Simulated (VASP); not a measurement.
The system is ZrS.

```
Zr S
1.0
     2.99000    0.00000    0.00000
     0.00000    2.99000    0.00000
     0.00000    0.00000    4.03650
Zr S
1 1
Direct
  0.00000 0.00000 0.00000
  0.50000 0.50000 0.50000
```

| Quantity | Value |
| --- | --- |
| Program | VASP 6.6.1 |
| Task | relaxation of cell and atoms |
| Functional | PBE |
| Potentials or basis | VASP PAW PBE potentials, release 64 (Zr_sv, S) |
| Cutoff | 500 eV |
| k mesh | 8 × 8 × 6 |
| Occupations | methfessel-paxton, width 0.1 eV |
| Spin | no spin polarisation |

At the start: pressure -0.8 GPa; volume 18.04 Å³/atom.

**Question.** Where does the relaxation end?

**Answer.** Over 9 steps the energy falls by 655.1 meV/atom and the volume is 16.76 Å³/atom (-7.1 %); space group Pm-3m (No. 221, to 0.05 Å).

The path:
| step | energy change (eV) | largest force (eV/Å) | pressure (GPa) | volume (Å³) |
| --- | --- | --- | --- | --- |
| 1 | 0.0000 | 0.0000 | -0.81 | 36.09 |
| 2 | -1.2195 | 0.0000 | -4.84 | 34.93 |
| 3 | -1.2979 | 0.0000 | -3.80 | 34.51 |
| 4 | -1.2993 | 0.0000 | -3.61 | 34.46 |
| 5 | -1.2929 | 0.0000 | 4.91 | 32.45 |
| 6 | -1.3097 | 0.0000 | -0.11 | 33.56 |
| 7 | -1.3097 | 0.0000 | -0.04 | 33.54 |
| 8 | -1.3101 | 0.0000 | 0.10 | 33.51 |
| 9 | -1.3102 | 0.0000 | 0.05 | 33.52 |

Final structure:
```xyz
2
Lattice="3.2266 0.0000 0.0000 0.0000 3.2266 0.0000 0.0000 0.0000 3.2193" Properties=species:S:1:pos:R:3 pbc="T T T"
Zr    0.0000    0.0000    0.0000
S     1.6133    1.6133    1.6097
```

Run time: the PBE cell relaxation behind this (2 atoms in its input) took 3.5 min of wall time on one MPI rank of AMD EPYC 7R43 (Zen 3). Command: `mpirun -np 1 vasp_std > vasp.out`. The host was shared with other jobs.
